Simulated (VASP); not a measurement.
# Li (Fm-3m) in VASP: single point with RPBE

Aim: the single point of Li with RPBE.

All numbers are computed with VASP 6.6.1; they aren't measurements. Logs are shortened: lines on timing, memory, paths and dates and some standing lists are left out, and cuts for length are marked.

## (1) The cell of the first run

It takes space group Fm-3m (No. 225, cubic). The conventional cell has a = 4.404 Å, b = 4.404 Å, c = 4.404 Å, α = 90.00°, β = 90.00°, γ = 90.00°. Within 4.1 Å of Li (site symmetry m-3m) lie 12 Li at 3.11 Å.

This isn't the form of Li at room conditions, which is bcc.

## (2) Single point, RPBE

File POSCAR:

```
Li
1.0
    0.0000000000      2.2020000000      2.2020000000
    2.2020000000      0.0000000000      2.2020000000
    2.2020000000      2.2020000000      0.0000000000
Li
1
Direct
    0.0000000000      0.0000000000      0.0000000000
```

File INCAR.step1:

```
GGA      = RP             # functional
ISMEAR   = 1              # smearing method
SIGMA    = 0.1            # smearing width, eV
LWAVE    = False          # write WAVECAR
LCHARG   = True           # write CHGCAR
NBANDS   = 16             # bands
PREC     = Accurate       # precision mode
LASPH    = True           # aspherical terms in the spheres
LREAL    = False          # projectors in reciprocal space
ALGO     = Normal         # electronic algorithm
EDIFF    = 1E-6           # SCF threshold, eV
NELM     = 120            # most SCF steps
GGA_COMPAT= False        
ENCUT    = 800            # plane-wave cutoff, eV
```

File KPOINTS.step1:

```
k-points
0
Gamma
  12 12 12
```

File INCAR.step2:

```
GGA      = RP             # functional
ISMEAR   = -5             # smearing method
LWAVE    = False          # write WAVECAR
LCHARG   = False          # write CHGCAR
NBANDS   = 16             # bands
PREC     = Accurate       # precision mode
LASPH    = True           # aspherical terms in the spheres
LREAL    = False          # projectors in reciprocal space
ALGO     = Normal         # electronic algorithm
EDIFF    = 1E-6           # SCF threshold, eV
NELM     = 120            # most SCF steps
GGA_COMPAT= False        
ENCUT    = 800            # plane-wave cutoff, eV
NEDOS    = 4001           # points of the DOS
LORBIT   = 11             # projections on sites
EMIN     = -16.5506     
EMAX     = 8.4494       
ICHARG   = 11             # starting density
```

File KPOINTS.step2:

```
Automatic mesh
0
Gamma
  31 31 31
  0 0 0
```

Potentials or basis: VASP PAW PBE potentials, release 64 (Li_sv).

On the command line:

```console
cat potpaw_PBE.64/Li_sv/POTCAR > POTCAR
cp INCAR.step1 INCAR
cp KPOINTS.step1 KPOINTS
mpirun -np 1 vasp_std > vasp.out
cp INCAR.step2 INCAR
cp KPOINTS.step2 KPOINTS
mpirun -np 1 vasp_std > vasp.out
```

OUTCAR:

```text
GGA = RP
   ISMEAR = -5
   PREC = Accurate
   LASPH = True
   LREAL = False
   EDIFF = 1E-6
   NELM = 120
   ENCUT = 800
   LORBIT = 11
   EMIN = -16.5506
   ICHARG = 11

 ion  position               nearest neighbor table
   1  0.000  0.000  0.000-

  LATTYP: Found a face centered cubic cell.
 ALAT       =     4.4040000000

  Lattice vectors:

 A1 = (   0.0000000000,   2.2020000000,   2.2020000000)
 A2 = (   2.2020000000,   0.0000000000,   2.2020000000)
 A3 = (   2.2020000000,   2.2020000000,   0.0000000000)

Analysis of symmetry for initial positions (statically):
=====================================================================
 Subroutine PRICEL returns:
 Original cell was already a primitive cell.

 Routine SETGRP: Setting up the symmetry group for a
 face centered cubic supercell.

 Subroutine GETGRP returns: Found 48 space group operations
 (whereof 48 operations were pure point group operations)
 out of a pool of 48 trial point group operations.

The static configuration has the point symmetry O_h .

Analysis of symmetry for dynamics (positions and initial velocities):
=====================================================================
 Subroutine PRICEL returns:
 Original cell was already a primitive cell.

 Routine SETGRP: Setting up the symmetry group for a
 face centered cubic supercell.

 Subroutine GETGRP returns: Found 48 space group operations
 (whereof 48 operations were pure point group operations)
 out of a pool of 48 trial point group operations.

The dynamic configuration has the point symmetry O_h .

 Subroutine INISYM returns: Found 48 space group operations
 (whereof 48 operations are pure point group operations),
 and found     1 'primitive' translations

----------------------------------------------------------------------------------------

                                     Primitive cell

  volume of cell :      21.3541

  direct lattice vectors                    reciprocal lattice vectors
     0.000000000  2.202000000  2.202000000    -0.227066303  0.227066303  0.227066303
     2.202000000  0.000000000  2.202000000     0.227066303 -0.227066303  0.227066303
     2.202000000  2.202000000  0.000000000     0.227066303  0.227066303 -0.227066303

  length of vectors
     3.114098264  3.114098264  3.114098264     0.393290374  0.393290374  0.393290374

  position of ions in fractional coordinates (direct lattice)
     0.000000000  0.000000000  0.000000000

  ion indices of the primitive-cell ions
   primitive index   ion index
                 1           1

----------------------------------------------------------------------------------------

 KPOINTS: Automatic mesh

Automatic generation of k-mesh.
 Grid dimensions read from file:
 generate k-points for:   31   31   31

 Generating k-lattice:

  Cartesian coordinates                     Fractional coordinates (reciprocal lattice)
    -0.007324719  0.007324719  0.007324719     0.032258065  0.000000000  0.000000000
     0.007324719 -0.007324719  0.007324719     0.000000000  0.032258065  0.000000000
     0.007324719  0.007324719 -0.007324719     0.000000000  0.000000000  0.032258065

  Length of vectors
     0.012686786  0.012686786  0.012686786

  Shift w.r.t. Gamma in fractional coordinates (k-lattice)
     0.000000000  0.000000000  0.000000000

 TETIRR: Found   3976 inequivalent tetrahedra from   178746

 Subroutine IBZKPT returns following result:
 ===========================================

 Found    816 irreducible k-points:

 Following reciprocal coordinates:
            Coordinates               Weight
  0.000000  0.000000  0.000000      1.000000
  0.032258  0.000000  0.000000      8.000000
  0.064516  0.000000  0.000000      8.000000
  0.096774  0.000000  0.000000      8.000000
  0.129032  0.000000  0.000000      8.000000
  0.161290  0.000000  0.000000      8.000000
[... 16 lines left out ...]
  0.225806  0.032258  0.000000     24.000000
  0.258065  0.032258  0.000000     24.000000
 [... further k-points ...]
   k-points           NKPTS =    816   k-points in BZ     NKDIM =    816   number of bands    NBANDS=     16
   number of dos      NEDOS =   4001   number of ions     NIONS =      1
   total plane-waves  NPLWV =  27000
   dimension x,y,z NGX =    30 NGY =   30 NGZ =   30
   dimension x,y,z NGXF=    60 NGYF=   60 NGZF=   60
   ions per type =               1
   NGX,Y,Z   is equivalent  to a cutoff of  16.02, 16.02, 16.02 a.u.
   NGXF,Y,Z  is equivalent  to a cutoff of  32.03, 32.03, 32.03 a.u.
 SYSTEM =  unknown system
   PREC   = accura    normal or accurate (medium, high low for compatibility)
   ISTART =      0    job   : 0-new  1-cont  2-samecut
   ICHARG =     11    charge: 1-file 2-atom 10-const
   ISPIN  =      1    spin polarized calculation?
   LNONCOLLINEAR =      F non collinear calculations
   LSORBIT =      F    spin-orbit coupling
   LASPH  =      T    aspherical Exc in radial PAW
   ENCUT  =  800.0 eV  58.80 Ry    7.67 a.u.   7.18  7.18  7.18*2*pi/ulx,y,z
   NELM   =    120;   NELMIN=  2; NELMDL=  0     # of ELM steps
   EDIFF  = 0.1E-05   stopping-criterion for ELM
   LREAL  =      F    real-space projection
   EDIFFG = 0.1E-04   stopping-criterion for IOM
   NSW    =      0    number of steps for IOM
   IBRION =     -1    ionic relax: 0-MD 1-quasi-New 2-CG
   NFREE  =      0    steps in history (QN), initial steepest desc. (CG)
   ISIF   =      2    stress and relaxation
   ISYM   =      2    0-nonsym 1-usesym 2-fastsym
   POTIM  = 0.5000    time-step for ionic-motion
   TEBEG  =    0.0;   TEEND  =   0.0 temperature during run

   SCALEE = 1.0000    scale energy and forces
   PSTRESS=    0.0 pullay stress
   NELECT =       3.0000    total number of electrons
   NUPDOWN=      -1.0000    fix difference up-down
   EMIN   = -16.55;   EMAX   =  8.45  energy-range for DOS
   EFERMI =   0.00;   METHOD = LEGACY
   ISMEAR =    -5;   SIGMA  =   0.20  broadening in eV -4-tet -1-fermi 0-gaus
   EFERMI_NEDOS =   21; number of points for ismear=-14 and -15
   IALGO  =     38    algorithm
   IMIX   =      4    mixing-type and parameters
     AMIX     =   0.40;   BMIX     =  1.00
     AMIX_MAG =   1.60;   BMIX_MAG =  1.00
  volume/ion in A,a.u.               =      21.35       144.10
  Fermi-wavevector in a.u.,A,eV,Ry     =   0.851049  1.608250  9.854489  0.724285
  Thomas-Fermi vector in A             =   1.967122
   LORBIT       =     11    0 simple, 1 ext, 2 COOP (PROOUT), +10 PAW based schemes
   GGA     = RP    functional components
   LHFCALC =     F    Hartree Fock is set to
   AEXX    =    0.0000 exact exchange contribution
   IVDW    =     0    specifies the selected vdW correction
   LEPSILON=     F    determine dielectric tensor
   LRPA    =     F    only Hartree local field effects (RPA)

   CSHIFT  =0.1000    complex shift for real part using Kramers Kronig

   OMEGAMAX=  -1.0    maximum frequency
 non-spin polarized calculation
 Fermi weights with tetrahedron method with Bloechl corrections
  energy-cutoff  :      800.00
  volume of cell :       21.35
 maximum number of plane-waves:      1118
 NGX is ok and might be reduce to    30

 number of electron       2.9999999 magnetization

 Free energy of the ion-electron system (eV)
  ---------------------------------------------------
  ext. energy  EPLUGINS =         0.00000000
  ---------------------------------------------------
  free energy    TOTEN  =        -1.81415645 eV

  energy without entropy =       -1.81415645  energy(sigma->0) =       -1.81415645

 E-fermi :   0.5426     XC(G=0):  -6.8859

 val. band max:        0.5371530282   @ k =  -0.4194   0.0968   0.0323
 cond. band min:       0.5437119943   @ k =  -0.4839   0.1290   0.0645
 fundamental gap:      0.0065589661
 Fermi energy:         0.5426132948

 k-point     1 :       0.0000    0.0000    0.0000
  band No.  band energies     occupation
      1     -46.2601      2.00000
      2      -2.9715      2.00000
      3      14.5833      0.00000
      4      14.5833      0.00000
      5      14.5833      0.00000
      6      18.1589      0.00000
      7      18.1589      0.00000
      8      18.1589      0.00000
      9      18.9668      0.00000
     10      23.3338      0.00000
     11      24.9926      0.00000
     12      24.9926      0.00000
     13      24.9926      0.00000

 k-point     2 :       0.0323    0.0000    0.0000
  band No.  band energies     occupation
      1     -46.2599      2.00000
      2      -2.9532      2.00000
      3      14.3554      0.00000
      4      14.5358      0.00000
      5      14.5358      0.00000
      6      17.8110      0.00000
      7      18.2400      0.00000
      8      18.2400      0.00000
      9      19.5916      0.00000
     10      23.0240      0.00000
     11      24.2604      0.00000
     12      24.2604      0.00000
     13      25.3598      0.00000

 k-point     3 :       0.0645    0.0000    0.0000
  band No.  band energies     occupation
      1     -46.2595      2.00000
      2      -2.8983      2.00000
      3      13.7365      0.00000
      4      14.4070      0.00000
      5      14.4070      0.00000
      6      17.5135      0.00000
      7      18.4654      0.00000
      8      18.4654      0.00000
      9      20.6491      0.00000
     10      22.4426      0.00000
     11      23.4306      0.00000
     12      23.4306      0.00000
     13      26.1162      0.00000

 k-point     4 :       0.0968    0.0000    0.0000
  band No.  band energies     occupation
      1     -46.2588      2.00000
      2      -2.8065      2.00000
      3      12.8796      0.00000
      4      14.2265      0.00000
      5      14.2265      0.00000
      6      17.4198      0.00000
      7      18.7877      0.00000
      8      18.7877      0.00000
      9      21.6555      0.00000
     10      22.0108      0.00000
     11      22.6855      0.00000
     12      22.6855      0.00000
     13      27.0077      0.00000

 k-point     5 :       0.1290    0.0000    0.0000
  band No.  band energies     occupation
      1     -46.2579      2.00000
      2      -2.6781      2.00000
      3      11.9175      0.00000
      4      14.0233      0.00000
      5      14.0233      0.00000
      6      17.4529      0.00000
      7      19.1298      0.00000
      8      19.1298      0.00000
      9      21.2167      0.00000
     10      22.0802      0.00000
     11      22.0802      0.00000
     12      23.1131      0.00000
     13      27.9674      0.00000
[... 257 lines left out ...]
 k-point    22 :       0.1935    0.0323    0.0000
  band No.  band energies     occupation
      1     -46.2558      2.00000
      2      -2.3662      2.00000
      3      10.2678      0.00000
      4      13.2394      0.00000
      5      14.0270      0.00000
      6      17.4264      0.00000
      7      19.0326      0.00000
      8      19.8106      0.00000
      9      20.1281      0.00000
     10      21.6217      0.00000
     11      22.4158      0.00000
     12      25.2264      0.00000
     13      29.5237      0.00000

 k-point    23 :       0.2258    0.0323    0.0000
  band No.  band energies     occupation
      1     -46.2545      2.00000
      2      -2.1405      2.00000
      3       9.2930      0.00000
      4      13.0574      0.00000
      5      13.8508      0.00000
      6      17.4794      0.00000
      7      18.7605      0.00000
      8      19.5620      0.00000
      9      20.0727      0.00000
     10      21.7506      0.00000
     11      22.7549      0.00000
     12      26.3707      0.00000
     13      30.5205      0.00000

 k-point    24 :       0.2581    0.0323    0.0000
  band No.  band energies     occupation
      1     -46.2531      2.00000
      2      -1.8792      2.00000
      3       8.3481      0.00000
      4      12.9066      0.00000
      5      13.6849      0.00000
      6      17.3557      0.00000
      7      18.6155      0.00000
      8      19.1551      0.00000
      9      19.9145      0.00000
     10      22.2519      0.00000
     11      23.3618      0.00000
     12      27.3686      0.00000
     13      31.3843      0.00000

 [... further k-points ...]

 [bands above 13 left out]

------------------------ aborting loop because EDIFF is reached ----------------------------------------

  FORCE on cell =-STRESS in cart. coord.  units (eV):
  Direction    XX          YY          ZZ          XY          YZ          ZX
  --------------------------------------------------------------------------------------
  -------------------------------------------------------------------------------------
  Total       -0.0443068     -0.0443068     -0.0443068      0.0000000      0.0000000      0.0000000
  in kB       -3.3242899     -3.3242899     -3.3242899      0.0000000      0.0000000      0.0000000
  external PRESSURE =      -3.3242899 kB  Pullay stress =       0.0000000 kB

 VOLUME and BASIS-vectors are now :
 -----------------------------------------------------------------------------
  energy-cutoff  :      800.00
  volume of cell :       21.35
      direct lattice vectors                 reciprocal lattice vectors
     0.000000000  2.202000000  2.202000000    -0.227066303  0.227066303  0.227066303
     2.202000000  0.000000000  2.202000000     0.227066303 -0.227066303  0.227066303
     2.202000000  2.202000000  0.000000000     0.227066303  0.227066303 -0.227066303

 POSITION                                       TOTAL-FORCE (eV/Angst)
 -----------------------------------------------------------------------------------
      0.00000      0.00000      0.00000         0.000000      0.000000      0.000000
 -----------------------------------------------------------------------------------
    total drift:                               -0.000000      0.000000      0.000000

  FREE ENERGIE OF THE ION-ELECTRON SYSTEM (eV)
  ---------------------------------------------------
  free  energy   TOTEN  =        -1.8141564497 eV

  energy  without entropy=       -1.8141564497  energy(sigma->0) =       -1.81415645

 total charge

# of ion       s       p       d       tot
------------------------------------------
    1        2.031   0.028   0.000   2.059
```

It took 2.9 min on 1 thread of Intel Xeon 6975P-C (Granite Rapids), shared host; peak memory 0.42 GiB.

What came out:

```
Valence electrons inside the program's atomic spheres : Li 2.06
Density of states at the Fermi level                  : 0.53 states/eV/atom
```

Caveat: the PAW data sets were made with another functional, which shifts forces and pressure a little; tetrahedron occupations give inexact forces and stress in metals.
